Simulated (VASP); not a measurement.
**BeS: single point with PBE-based screened hybrid with 5 % exact exchange**

Crystal: BeS.

```
Be S
1.0
     0.00000    2.43431    2.43431
     2.43431    0.00000    2.43431
     2.43431    2.43431    0.00000
Be S
1 1
Direct
  0.00000 0.00000 0.00000
  0.25000 0.25000 0.25000
```

```
Program                            : VASP 6.6.1
Task                               : single point
Functional                         : PBE-based screened hybrid with 5 % exact exchange
Potentials or basis                : VASP PAW PBE potentials, release 64 (Be, S)
Cutoff                             : 520 eV
k mesh                             : 4 × 4 × 4
Occupations                        : gaussian, width 0.01 eV
Spin                               : no spin polarisation
Dipole correction                  : no
Grid for exact exchange (PRECFOCK) : Normal
Share of exact exchange            : 0.05
Further INCAR settings             : ALGO = Normal; EDIFF = 1e-06; NBANDS = 11
Screening parameter                : 0.3 1/Å
```

* Pressure: 0.7 GPa
* Band gap on the k mesh: 3.27 eV (least direct gap 5.85 eV)

Levels at points of the mesh, in eV from the valence-band top:
```tsv
k point	band 2	band 3	band 4	band 5	band 6	band 7
(0.00, 0.00, 0.00)	0.00	0.00	0.00	5.85	5.85	5.85
(0.50, 0.00, 0.00)	-5.82	-1.04	-1.04	5.61	6.75	6.75
(0.50, 0.50, 0.00)	-5.06	-2.65	-2.65	3.27	5.08	12.97
```

Run time: 100 s on 1 thread of Intel Xeon 8259CL (shared host), peak memory 0.25 GiB.

Caveat: the k points lie up to 0.56 Å⁻¹ apart; the PAW data sets were made with another functional, which shifts forces and pressure a little. A k mesh can miss the band edges.
